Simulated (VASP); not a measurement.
# NiGe (Pnma) in VASP: single point with PBE

Aim: the single point of NiGe with PBE.

Program: VASP 6.6.1. These are calculated values, not measurements. Logs are shortened: lines on timing, memory, paths and dates and some standing lists are left out, and cuts for length are marked.

### Step 1. The cell of the first run

It takes space group Pnma (No. 62, orthorhombic). The conventional cell has a = 5.397 Å, b = 3.481 Å, c = 6.080 Å, α = 90.00°, β = 90.00°, γ = 90.00°. Ni (site symmetry m) has 6 Ge at 2.40 to 2.61 Å and 4 Ni at 2.79 to 2.89 Å within 3.2 Å. Ge (site symmetry m) has 6 Ni at 2.40 to 2.61 Å and 2 Ge at 2.89 Å within 3.2 Å.

### Step 2. Single point, PBE (strain +0.0400 x Voigt [0, 0, 1, 0, 0, 0])

The input, INCAR:

```
PREC = Accurate
ENCUT = 520
EDIFF = 1E-6
ISMEAR = 0
SIGMA = 0.15
LREAL = False
LASPH = True
NELM = 100
ALGO = Fast
ISIF = 2
LWAVE = False
LCHARG = False
GGA = PE
NBANDS = 58
```

The input, KPOINTS:

```
Automatic mesh
0
Gamma
  8 12 8
```

The input, POSCAR:

```
NiGe
1.0
    5.3966575280      0.0000000000      0.0000000000
    0.0000000000      3.4808800805      0.0000000000
    0.0000000000      0.0000000000      6.0799254322
Ni Ge
4 4
Direct
    0.9942832188      0.7500000000      0.1901826734
    0.0057167812      0.2500000000      0.8098173266
    0.5057167812      0.2500000000      0.6901826734
    0.4942832188      0.7500000000      0.3098173266
    0.8103268991      0.7500000000      0.5874320982
    0.1896731009      0.2500000000      0.4125679018
    0.6896731009      0.2500000000      0.0874320982
    0.3103268991      0.7500000000      0.9125679018
```

Potentials or basis: VASP PAW PBE potentials, release 64 (Ni, Ge_d).

Command:

```
cat potpaw_PBE.64/Ni/POTCAR potpaw_PBE.64/Ge_d/POTCAR > POTCAR
mpirun -np 1 vasp_std > vasp.out
```

OUTCAR:

```text
PREC = Accurate
   ENCUT = 520
   EDIFF = 1E-6
   ISMEAR = 0
   LREAL = False
   LASPH = True
   NELM = 100
   ISIF = 2
   GGA = PE

 ion  position               nearest neighbor table
   1  0.994  0.750  0.190-   8 2.40   6 2.44   6 2.44   7 2.47   7 2.47   5 2.61   4 2.79   4 2.79
                             2 2.89   2 2.89
   2  0.006  0.250  0.810-   7 2.40   5 2.44   5 2.44   8 2.47   8 2.47   6 2.61   3 2.79   3 2.79
                             1 2.89   1 2.89
   3  0.506  0.250  0.690-   6 2.40   8 2.44   8 2.44   5 2.47   5 2.47   7 2.61   2 2.79   2 2.79
                             4 2.89   4 2.89
   4  0.494  0.750  0.310-   5 2.40   7 2.44   7 2.44   6 2.47   6 2.47   8 2.61   1 2.79   1 2.79
                             3 2.89   3 2.89
   5  0.810  0.750  0.587-   4 2.40   2 2.44   2 2.44   3 2.47   3 2.47   1 2.61   6 2.89   6 2.89

   6  0.190  0.250  0.413-   3 2.40   1 2.44   1 2.44   4 2.47   4 2.47   2 2.61   5 2.89   5 2.89

   7  0.690  0.250  0.087-   2 2.40   4 2.44   4 2.44   1 2.47   1 2.47   3 2.61   8 2.89   8 2.89

   8  0.310  0.750  0.913-   1 2.40   3 2.44   3 2.44   2 2.47   2 2.47   4 2.61   7 2.89   7 2.89

  LATTYP: Found a simple orthorhombic cell.
 ALAT       =     3.4808800805
 B/A-ratio  =     1.5503715736
 C/A-ratio  =     1.7466632839

  Lattice vectors:

 A1 = (   0.0000000000,  -3.4808800805,   0.0000000000)
 A2 = (   5.3966575280,   0.0000000000,   0.0000000000)
 A3 = (   0.0000000000,   0.0000000000,   6.0799254322)

Analysis of symmetry for initial positions (statically):
=====================================================================
 Subroutine PRICEL returns:
 Original cell was already a primitive cell.

 Routine SETGRP: Setting up the symmetry group for a
 simple orthorhombic supercell.

 Subroutine GETGRP returns: Found  8 space group operations
 (whereof  2 operations were pure point group operations)
 out of a pool of  8 trial point group operations.

The static configuration has the point symmetry S_2 .
 The point group associated with its full space group is D_2h.

Analysis of symmetry for dynamics (positions and initial velocities):
=====================================================================
 Subroutine PRICEL returns:
 Original cell was already a primitive cell.

 Routine SETGRP: Setting up the symmetry group for a
 simple orthorhombic supercell.

 Subroutine GETGRP returns: Found  8 space group operations
 (whereof  2 operations were pure point group operations)
 out of a pool of  8 trial point group operations.

The dynamic configuration has the point symmetry S_2 .
 The point group associated with its full space group is D_2h.

 Subroutine INISYM returns: Found  8 space group operations
 (whereof  2 operations are pure point group operations),
 and found     1 'primitive' translations

----------------------------------------------------------------------------------------

                                     Primitive cell

  volume of cell :     114.2121

  direct lattice vectors                    reciprocal lattice vectors
     5.396657528  0.000000000  0.000000000     0.185299881  0.000000000  0.000000000
     0.000000000  3.480880080  0.000000000     0.000000000  0.287283669  0.000000000
     0.000000000  0.000000000  6.079925432     0.000000000  0.000000000  0.164475701

  length of vectors
     5.396657528  3.480880080  6.079925432     0.185299881  0.287283669  0.164475701

  position of ions in fractional coordinates (direct lattice)
     0.994283219  0.750000000  0.190182673
     0.005716781  0.250000000  0.809817327
     0.505716781  0.250000000  0.690182673
     0.494283219  0.750000000  0.309817327
     0.810326899  0.750000000  0.587432098
     0.189673101  0.250000000  0.412567902
     0.689673101  0.250000000  0.087432098
     0.310326899  0.750000000  0.912567902

  ion indices of the primitive-cell ions
   primitive index   ion index
                 1           1
                 2           2
                 3           3
                 4           4
                 5           5
                 6           6
                 7           7
                 8           8

----------------------------------------------------------------------------------------

 KPOINTS: Automatic mesh

Automatic generation of k-mesh.
 Grid dimensions read from file:
 generate k-points for:    8   12    8

 Generating k-lattice:

  Cartesian coordinates                     Fractional coordinates (reciprocal lattice)
     0.023162485  0.000000000  0.000000000     0.125000000  0.000000000  0.000000000
     0.000000000  0.023940306  0.000000000     0.000000000  0.083333333  0.000000000
     0.000000000  0.000000000  0.020559463     0.000000000  0.000000000  0.125000000

  Length of vectors
     0.023162485  0.023940306  0.020559463

  Shift w.r.t. Gamma in fractional coordinates (k-lattice)
     0.000000000  0.000000000  0.000000000

 Subroutine IBZKPT returns following result:
 ===========================================

 Found    175 irreducible k-points:

 Following reciprocal coordinates:
            Coordinates               Weight
  0.000000  0.000000  0.000000      1.000000
  0.125000  0.000000  0.000000      2.000000
  0.250000  0.000000  0.000000      2.000000
  0.375000  0.000000  0.000000      2.000000
  0.500000  0.000000  0.000000      1.000000
  0.000000  0.083333  0.000000      2.000000
[... 16 lines left out ...]
  0.250000  0.333333  0.000000      4.000000
  0.375000  0.333333  0.000000      4.000000
 [... further k-points ...]
   k-points           NKPTS =    175   k-points in BZ     NKDIM =    175   number of bands    NBANDS=     58
   number of dos      NEDOS =    301   number of ions     NIONS =      8
   total plane-waves  NPLWV =  53760
   dimension x,y,z NGX =    40 NGY =   28 NGZ =   48
   dimension x,y,z NGXF=    80 NGYF=   56 NGZF=   96
   ions per type =               4   4
   NGX,Y,Z   is equivalent  to a cutoff of  12.32, 13.37, 13.12 a.u.
   NGXF,Y,Z  is equivalent  to a cutoff of  24.64, 26.75, 26.25 a.u.
 SYSTEM =  unknown system
   PREC   = accura    normal or accurate (medium, high low for compatibility)
   ISTART =      0    job   : 0-new  1-cont  2-samecut
   ICHARG =      2    charge: 1-file 2-atom 10-const
   ISPIN  =      1    spin polarized calculation?
   LNONCOLLINEAR =      F non collinear calculations
   LSORBIT =      F    spin-orbit coupling
   LASPH  =      T    aspherical Exc in radial PAW
   ENCUT  =  520.0 eV  38.22 Ry    6.18 a.u.  10.03  6.47 11.30*2*pi/ulx,y,z
   NELM   =    100;   NELMIN=  2; NELMDL= -5     # of ELM steps
   EDIFF  = 0.1E-05   stopping-criterion for ELM
   LREAL  =      F    real-space projection
   EDIFFG = 0.1E-04   stopping-criterion for IOM
   NSW    =      0    number of steps for IOM
   IBRION =     -1    ionic relax: 0-MD 1-quasi-New 2-CG
   NFREE  =      0    steps in history (QN), initial steepest desc. (CG)
   ISIF   =      2    stress and relaxation
   ISYM   =      2    0-nonsym 1-usesym 2-fastsym
   POTIM  = 0.5000    time-step for ionic-motion
   TEBEG  =    0.0;   TEEND  =   0.0 temperature during run
   PSTRESS=    0.0 pullay stress
   NELECT =      96.0000    total number of electrons
   NUPDOWN=      -1.0000    fix difference up-down
   EMIN   =  10.00;   EMAX   =-10.00  energy-range for DOS
   EFERMI =   0.00;   METHOD = LEGACY
   ISMEAR =     0;   SIGMA  =   0.15  broadening in eV -4-tet -1-fermi 0-gaus
   EFERMI_NEDOS =   21; number of points for ismear=-14 and -15
   IALGO  =     68    algorithm
   IMIX   =      4    mixing-type and parameters
     AMIX     =   0.40;   BMIX     =  1.00
     AMIX_MAG =   1.60;   BMIX_MAG =  1.00
  volume/ion in A,a.u.               =      14.28        96.34
  Fermi-wavevector in a.u.,A,eV,Ry     =   1.544998  2.919622 32.477352  2.387018
  Thomas-Fermi vector in A             =   2.650439
   LORBIT       =      0    0 simple, 1 ext, 2 COOP (PROOUT), +10 PAW based schemes
   GGA     = PE    functional components
   LHFCALC =     F    Hartree Fock is set to
   AEXX    =    0.0000 exact exchange contribution
   IVDW    =     0    specifies the selected vdW correction
   LEPSILON=     F    determine dielectric tensor
   LRPA    =     F    only Hartree local field effects (RPA)
 non-spin polarized calculation
 RMM-DIIS sequential band-by-band and
 Gauss-broadening in eV      SIGMA  =   0.15
  energy-cutoff  :      520.00
  volume of cell :      114.21
 maximum number of plane-waves:      3100
   NGX = 21   NGY = 13   NGZ = 23

 number of electron      95.9999964 magnetization

 Free energy of the ion-electron system (eV)
  ---------------------------------------------------
  ext. energy  EPLUGINS =         0.00000000
  ---------------------------------------------------
  free energy    TOTEN  =       -42.31996730 eV

  energy without entropy =      -42.28741079  energy(sigma->0) =      -42.30368905

 E-fermi :   8.1138     XC(G=0): -12.1836

 val. band max:        8.1010410387   @ k =   0.3750   0.0000   0.1250
 cond. band min:       8.1159012086   @ k =   0.3750   0.0833   0.0000
 fundamental gap:      0.0148601699
 Fermi energy:         8.1137729750

 k-point     1 :       0.0000    0.0000    0.0000
  band No.  band energies     occupation
      1     -16.5543      2.00000
      2     -16.5446      2.00000
      3     -16.5351      2.00000
      4     -16.5326      2.00000
      5     -16.5169      2.00000
      6     -16.5006      2.00000
[... 50 lines left out ...]
     57      14.7177      0.00000
     58      14.9280      0.00000

 k-point     2 :       0.1250    0.0000    0.0000
  band No.  band energies     occupation
      1     -16.5538      2.00000
      2     -16.5449      2.00000
      3     -16.5348      2.00000
      4     -16.5323      2.00000
      5     -16.5167      2.00000
      6     -16.5017      2.00000
[... 50 lines left out ...]
     57      14.3949      0.00000
     58      14.4145      0.00000
[... 1279 lines left out ...]
     57      13.2227      0.00000
     58      15.5937      0.00000

 k-point    24 :       0.3750    0.3333    0.0000
  band No.  band energies     occupation
      1     -16.5490      2.00000
      2     -16.5470      2.00000
      3     -16.5263      2.00000
      4     -16.5253      2.00000
      5     -16.5138      2.00000
      6     -16.5083      2.00000
[... 50 lines left out ...]
     57      14.2640      0.00000
     58      15.4512      0.00000

 [... further k-points ...]

------------------------ aborting loop because EDIFF is reached ----------------------------------------

  FORCE on cell =-STRESS in cart. coord.  units (eV):
  Direction    XX          YY          ZZ          XY          YZ          ZX
  --------------------------------------------------------------------------------------
  -------------------------------------------------------------------------------------
  Total       -2.4881229     -2.2157251     -5.1905577      0.0000000      0.0000000      0.0000000
  in kB      -34.9036006    -31.0823813    -72.8135875      0.0000000      0.0000000      0.0000000
  external PRESSURE =     -46.2665231 kB  Pullay stress =       0.0000000 kB

 VOLUME and BASIS-vectors are now :
 -----------------------------------------------------------------------------
  energy-cutoff  :      520.00
  volume of cell :      114.21
      direct lattice vectors                 reciprocal lattice vectors
     5.396657528  0.000000000  0.000000000     0.185299881  0.000000000  0.000000000
     0.000000000  3.480880080  0.000000000     0.000000000  0.287283669  0.000000000
     0.000000000  0.000000000  6.079925432     0.000000000  0.000000000  0.164475701

 POSITION                                       TOTAL-FORCE (eV/Angst)
 -----------------------------------------------------------------------------------
      5.36581      2.61066      1.15630         0.109984     -0.000000      0.103694
      0.03085      0.87022      4.92363        -0.109984      0.000000     -0.103694
      2.72918      0.87022      4.19626        -0.109984      0.000000      0.103694
      2.66748      2.61066      1.88367         0.109984     -0.000000     -0.103694
      4.37306      2.61066      3.57154        -0.091816      0.000000     -0.126385
      1.02360      0.87022      2.50838         0.091816     -0.000000      0.126385
      3.72193      0.87022      0.53158         0.091816      0.000000     -0.126385
      1.67473      2.61066      5.54834        -0.091816     -0.000000      0.126385
 -----------------------------------------------------------------------------------
    total drift:                                0.000000      0.000000      0.000000

  FREE ENERGIE OF THE ION-ELECTRON SYSTEM (eV)
  ---------------------------------------------------
  free  energy   TOTEN  =       -42.3199673018 eV

  energy  without entropy=      -42.2874107891  energy(sigma->0) =      -42.30368905
```

Wall time 25 min (1 thread of Oxide Virtual Turin-like, shared host); peak memory 0.82 GiB.

Results:

* Free energy: -42.3200 eV
* Pressure: -4.6 GPa
* Largest force: 0.156 eV/Å
* Band gap on the k mesh: zero (bands 48 and 49 overlap by 1.80 eV)

Forces on the atoms (eV/Å):
```
Ni   0.110  0.000  0.104
Ni  -0.110  0.000 -0.104
Ni  -0.110  0.000  0.104
Ni   0.110  0.000 -0.104
Ge  -0.092  0.000 -0.126
Ge   0.092  0.000  0.126
Ge   0.092  0.000 -0.126
Ge  -0.092  0.000  0.126
```

Stress tensor (GPa, compression positive):
```
-3.49  0.00  0.00
 0.00 -3.11  0.00
 0.00  0.00 -7.28
```

Levels at points of the mesh, in eV from the Fermi level:
```csv
k point,band 44,band 45,band 46,band 47,band 48,band 49,band 50,band 51,band 52,band 53
"(0.00, 0.00, 0.00)",-1.63,-1.57,-1.01,-0.77,-0.52,0.45,0.71,3.80,3.92,4.08
"(0.50, 0.00, 0.00)",-1.56,-1.45,-1.45,0.81,0.81,1.70,1.70,2.93,2.93,4.08
"(0.00, 0.50, 0.00)",-1.57,-1.45,-1.45,-1.19,-1.19,-0.53,-0.53,1.77,1.77,2.13
"(0.50, 0.50, 0.00)",-1.58,-1.28,-1.28,-1.28,-1.28,0.17,0.17,0.17,0.17,4.15
"(0.00, 0.00, 0.50)",-1.64,-1.24,-1.24,-0.32,-0.32,1.20,1.20,2.34,2.34,3.87
"(0.50, 0.00, 0.50)",-1.67,-1.10,-1.10,0.65,0.65,2.16,2.16,2.52,2.52,2.59
"(0.00, 0.50, 0.50)",-1.53,-1.52,-1.52,-1.39,-1.39,0.33,0.33,0.54,0.54,1.93
"(0.50, 0.50, 0.50)",-1.65,-1.44,-1.44,-1.44,-1.44,2.16,2.16,2.16,2.16,2.92
```

Caveat: the cell differs from its parent crystal (strain +0.0400 x Voigt [0, 0, 1, 0, 0, 0]); the cell stands under tension.
